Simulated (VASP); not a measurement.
# AlC in VASP: notebook, part 2 of 3

VASP 6.6.1. The steps go on from the part before.

### Step 6. Single point, PBE

This run uses another cell than the first one, of 9.71 Å³/atom, 0.996 times its volume.

INCAR reads:

```
PREC = Accurate ; ENCUT = 600
EDIFF = 1E-6 ; ISMEAR = 0
SIGMA = 0.2 ; LREAL = False
LASPH = True ; NELM = 120
ALGO = Normal ; ISIF = 2
LWAVE = False ; LCHARG = False
GGA = PE ; NBANDS = 10
GGA_COMPAT = False
```

KPOINTS reads:

```
Automatic mesh
0
Gamma
  7 7 7
```

POSCAR reads:

```
AlC
1.0
    1.5114648237      0.8726446243      2.4536897698
   -1.5114648237      0.8726446243      2.4536897698
    0.0000000000     -1.7452892441      2.4536897714
Al C
1 1
Direct
    0.0000000000      0.0000000000      0.0000000000
    0.5000000000      0.5000000000      0.5000000000
```

Potentials or basis: VASP PAW PBE potentials, release 64 (Al, C).

Command:

```bash
$ cat potpaw_PBE.64/Al/POTCAR potpaw_PBE.64/C/POTCAR > POTCAR
$ mpirun -np 1 vasp_std > vasp.out
```

OUTCAR:

```text
PREC = Accurate
   ENCUT = 600
   EDIFF = 1E-6
   ISMEAR = 0
   LREAL = False
   LASPH = True
   NELM = 120
   ISIF = 2
   GGA = PE

 ion  position               nearest neighbor table
   1  0.000  0.000  0.000-   2 2.13   2 2.13   2 2.13   2 2.13   2 2.13   2 2.13
   2  0.500  0.500  0.500-   1 2.13   1 2.13   1 2.13   1 2.13   1 2.13   1 2.13

  LATTYP: Found a trigonal (rhomboedric) cell.
 ALAT       =     3.0110841968
 COS(alpha) =     0.4960583134

  Lattice vectors:

 A1 = (   1.5114648237,   0.8726446243,   2.4536897698)
 A2 = (  -1.5114648237,   0.8726446243,   2.4536897698)
 A3 = (   0.0000000000,  -1.7452892441,   2.4536897714)

Analysis of symmetry for initial positions (statically):
=====================================================================
 Subroutine PRICEL returns:
 Original cell was already a primitive cell.

 Routine SETGRP: Setting up the symmetry group for a
 trigonal (rhombohedral) supercell.

 Subroutine GETGRP returns: Found 12 space group operations
 (whereof 12 operations were pure point group operations)
 out of a pool of 12 trial point group operations.

The static configuration has the point symmetry D_3d.

Analysis of symmetry for dynamics (positions and initial velocities):
=====================================================================
 Subroutine PRICEL returns:
 Original cell was already a primitive cell.

 Routine SETGRP: Setting up the symmetry group for a
 trigonal (rhombohedral) supercell.

 Subroutine GETGRP returns: Found 12 space group operations
 (whereof 12 operations were pure point group operations)
 out of a pool of 12 trial point group operations.

The dynamic configuration has the point symmetry D_3d.

 Subroutine INISYM returns: Found 12 space group operations
 (whereof 12 operations are pure point group operations),
 and found     1 'primitive' translations

----------------------------------------------------------------------------------------

                                     Primitive cell

  volume of cell :      19.4181

  direct lattice vectors                    reciprocal lattice vectors
     1.511464824  0.872644624  2.453689770     0.330804920  0.190990310  0.135849828
    -1.511464824  0.872644624  2.453689770    -0.330804920  0.190990310  0.135849828
     0.000000000 -1.745289244  2.453689771     0.000000000 -0.381980619  0.135849828

  length of vectors
     3.011084197  3.011084197  3.011084197     0.405418758  0.405418758  0.405418758

  position of ions in fractional coordinates (direct lattice)
     0.000000000  0.000000000  0.000000000
     0.500000000  0.500000000  0.500000000

  ion indices of the primitive-cell ions
   primitive index   ion index
                 1           1
                 2           2

----------------------------------------------------------------------------------------

 KPOINTS: Automatic mesh

Automatic generation of k-mesh.
 Grid dimensions read from file:
 generate k-points for:    7    7    7

 Generating k-lattice:

  Cartesian coordinates                     Fractional coordinates (reciprocal lattice)
     0.047257846  0.027284330  0.019407118     0.142857143 -0.000000000  0.000000000
    -0.047257846  0.027284330  0.019407118    -0.000000000  0.142857143  0.000000000
     0.000000000 -0.054568660  0.019407118     0.000000000  0.000000000  0.142857143

  Length of vectors
     0.057916965  0.057916965  0.057916965

  Shift w.r.t. Gamma in fractional coordinates (k-lattice)
     0.000000000  0.000000000  0.000000000

 Subroutine IBZKPT returns following result:
 ===========================================

 Found     44 irreducible k-points:

 Following reciprocal coordinates:
            Coordinates               Weight
  0.000000  0.000000  0.000000      1.000000
  0.142857  0.000000  0.000000      6.000000
  0.285714  0.000000  0.000000      6.000000
  0.428571  0.000000  0.000000      6.000000
  0.142857  0.142857  0.000000      6.000000
  0.285714  0.142857 -0.000000     12.000000
[... 16 lines left out ...]
  0.285714  0.285714  0.142857      6.000000
  0.428571  0.285714  0.142857     12.000000
 [... further k-points ...]
   k-points           NKPTS =     44   k-points in BZ     NKDIM =     44   number of bands    NBANDS=     10
   number of dos      NEDOS =    301   number of ions     NIONS =      2
   total plane-waves  NPLWV =  13824
   dimension x,y,z NGX =    24 NGY =   24 NGZ =   24
   dimension x,y,z NGXF=    48 NGYF=   48 NGZF=   48
   ions per type =               1   1
   NGX,Y,Z   is equivalent  to a cutoff of  13.25, 13.25, 13.25 a.u.
   NGXF,Y,Z  is equivalent  to a cutoff of  26.50, 26.50, 26.50 a.u.
 SYSTEM =  unknown system
   PREC   = accura    normal or accurate (medium, high low for compatibility)
   ISTART =      0    job   : 0-new  1-cont  2-samecut
   ICHARG =      2    charge: 1-file 2-atom 10-const
   ISPIN  =      1    spin polarized calculation?
   LNONCOLLINEAR =      F non collinear calculations
   LSORBIT =      F    spin-orbit coupling
   LASPH  =      T    aspherical Exc in radial PAW
   ENCUT  =  600.0 eV  44.10 Ry    6.64 a.u.   6.01  6.01  6.01*2*pi/ulx,y,z
   NELM   =    120;   NELMIN=  2; NELMDL= -5     # of ELM steps
   EDIFF  = 0.1E-05   stopping-criterion for ELM
   LREAL  =      F    real-space projection
   EDIFFG = 0.1E-04   stopping-criterion for IOM
   NSW    =      0    number of steps for IOM
   IBRION =     -1    ionic relax: 0-MD 1-quasi-New 2-CG
   NFREE  =      0    steps in history (QN), initial steepest desc. (CG)
   ISIF   =      2    stress and relaxation
   ISYM   =      2    0-nonsym 1-usesym 2-fastsym
   POTIM  = 0.5000    time-step for ionic-motion
   TEBEG  =    0.0;   TEEND  =   0.0 temperature during run
   PSTRESS=    0.0 pullay stress
   NELECT =       7.0000    total number of electrons
   NUPDOWN=      -1.0000    fix difference up-down
   EMIN   =  10.00;   EMAX   =-10.00  energy-range for DOS
   EFERMI =   0.00;   METHOD = LEGACY
   ISMEAR =     0;   SIGMA  =   0.20  broadening in eV -4-tet -1-fermi 0-gaus
   EFERMI_NEDOS =   21; number of points for ismear=-14 and -15
   IALGO  =     38    algorithm
   IMIX   =      4    mixing-type and parameters
     AMIX     =   0.40;   BMIX     =  1.00
     AMIX_MAG =   1.60;   BMIX_MAG =  1.00
  volume/ion in A,a.u.               =       9.71        65.52
  Fermi-wavevector in a.u.,A,eV,Ry     =   1.165124  2.201765 18.470091  1.357513
  Thomas-Fermi vector in A             =   2.301653
   LORBIT       =      0    0 simple, 1 ext, 2 COOP (PROOUT), +10 PAW based schemes
   GGA     = PE    functional components
   LHFCALC =     F    Hartree Fock is set to
   AEXX    =    0.0000 exact exchange contribution
   IVDW    =     0    specifies the selected vdW correction
   LEPSILON=     F    determine dielectric tensor
   LRPA    =     F    only Hartree local field effects (RPA)
 non-spin polarized calculation
 Gauss-broadening in eV      SIGMA  =   0.20
  energy-cutoff  :      600.00
  volume of cell :       19.42
 maximum number of plane-waves:       658
   NGX = 13   NGY = 13   NGZ = 13

 number of electron       7.0000000 magnetization

 Free energy of the ion-electron system (eV)
  ---------------------------------------------------
  ext. energy  EPLUGINS =         0.00000000
  ---------------------------------------------------
  free energy    TOTEN  =       -11.99291627 eV

  energy without entropy =      -11.96547282  energy(sigma->0) =      -11.97919455

 E-fermi :   8.3795     XC(G=0): -11.6336

 val. band max:        8.3245077951   @ k =  -0.2857   0.2857   0.0000
 cond. band min:       8.4222640289   @ k =   0.2857   0.2857   0.1429
 fundamental gap:      0.0977562338
 Fermi energy:         8.3795309157

 k-point     1 :       0.0000    0.0000    0.0000
  band No.  band energies     occupation
      1      -6.0509      2.00000
      2       9.8856      0.00000
      3       9.8856      0.00000
      4       9.9649      0.00000
      5      16.6020      0.00000
      6      19.2979      0.00000
      7      19.2979      0.00000
      8      19.4647      0.00000
      9      24.1758      0.00000
     10      24.2916      0.00000
[... 287 lines left out ...]
 k-point    24 :       0.4286    0.2857    0.1429
  band No.  band energies     occupation
      1      -3.3496      2.00000
      2       4.7729      2.00000
      3       6.3536      2.00000
      4       8.1588      1.88145
      5      15.8937      0.00000
      6      16.8857      0.00000
      7      18.7440      0.00000
      8      21.4277      0.00000
      9      23.1611      0.00000
     10      27.3624      0.00000

 [... further k-points ...]

------------------------ aborting loop because EDIFF is reached ----------------------------------------

  FORCE on cell =-STRESS in cart. coord.  units (eV):
  Direction    XX          YY          ZZ          XY          YZ          ZX
  --------------------------------------------------------------------------------------
  -------------------------------------------------------------------------------------
  Total        0.0307172      0.0307172      0.0198342      0.0000000     -0.0000000      0.0000000
  in kB        2.5344631      2.5344631      1.6365114      0.0000000     -0.0000000      0.0000000
  external PRESSURE =       2.2351459 kB  Pullay stress =       0.0000000 kB

 VOLUME and BASIS-vectors are now :
 -----------------------------------------------------------------------------
  energy-cutoff  :      600.00
  volume of cell :       19.42
      direct lattice vectors                 reciprocal lattice vectors
     1.511464824  0.872644624  2.453689770     0.330804920  0.190990310  0.135849828
    -1.511464824  0.872644624  2.453689770    -0.330804920  0.190990310  0.135849828
     0.000000000 -1.745289244  2.453689771     0.000000000 -0.381980619  0.135849828

 POSITION                                       TOTAL-FORCE (eV/Angst)
 -----------------------------------------------------------------------------------
      0.00000      0.00000      0.00000        -0.000000     -0.000000      0.000000
      0.00000      0.00000      3.68053         0.000000      0.000000     -0.000000
 -----------------------------------------------------------------------------------
    total drift:                               -0.000000      0.000000     -0.000000

  FREE ENERGIE OF THE ION-ELECTRON SYSTEM (eV)
  ---------------------------------------------------
  free  energy   TOTEN  =       -11.9929162710 eV

  energy  without entropy=      -11.9654728199  energy(sigma->0) =      -11.97919455
```

OSZICAR:

```text
N       E                     dE             d eps       ncg     rms          rms(c)
DAV:   1     0.566807613253E+01    0.56681E+01   -0.31409E+03   888   0.586E+02
DAV:   2    -0.121813656768E+02   -0.17849E+02   -0.17250E+02  1112   0.102E+02
DAV:   3    -0.127884447959E+02   -0.60708E+00   -0.58841E+00  1066   0.160E+01
DAV:   4    -0.127923681872E+02   -0.39234E-02   -0.39129E-02  1016   0.139E+00
DAV:   5    -0.127923969100E+02   -0.28723E-04   -0.28723E-04  1054   0.122E-01    0.473E+00
DAV:   6    -0.120311825330E+02    0.76121E+00   -0.23256E+00   924   0.702E+00    0.180E+00
DAV:   7    -0.119944485393E+02    0.36734E-01   -0.23152E-01  1034   0.263E+00    0.964E-01
DAV:   8    -0.119929526755E+02    0.14959E-02   -0.74564E-03   946   0.640E-01    0.143E-01
DAV:   9    -0.119929003986E+02    0.52277E-04   -0.28631E-04  1066   0.948E-02    0.700E-02
DAV:  10    -0.119929179946E+02   -0.17596E-04   -0.35213E-05  1102   0.403E-02    0.126E-02
DAV:  11    -0.119929163940E+02    0.16006E-05   -0.65614E-06   958   0.127E-02    0.271E-03
DAV:  12    -0.119929162710E+02    0.12300E-06   -0.22269E-07   514   0.349E-03
   1 F= -.11992916E+02 E0= -.11979195E+02  d E =-.274435E-01
```

stdout:

```text
POSCAR found type information on POSCAR AlC
 POSCAR found :  2 types and       2 ions
 scaLAPACK will be used
 LDA part: xc-table for (Slater+PW92), standard interpolation
 POSCAR, INCAR and KPOINTS ok, starting setup
 FFT: planning ... GRIDC
 FFT: planning ... GRID_SOFT
 FFT: planning ... GRID
 WAVECAR not read
 entering main loop
```

Run time: 5.4 s. Hardware: 1 thread of Intel Xeon 6975P-C, shared host; peak memory 0.14 GiB.

What came out:

* Free energy: -11.9929 eV
* Pressure: 0.2 GPa

Levels at points of the mesh, in eV from the Fermi level:
| k point | band 2 | band 3 | band 4 | band 5 | band 6 | band 7 |
| --- | --- | --- | --- | --- | --- | --- |
| (0.00, 0.00, 0.00) | 1.51 | 1.51 | 1.59 | 8.22 | 10.92 | 10.92 |

Caveat: the k points lie up to 0.36 Å⁻¹ apart.

(Part 2 of 3 ends here.)
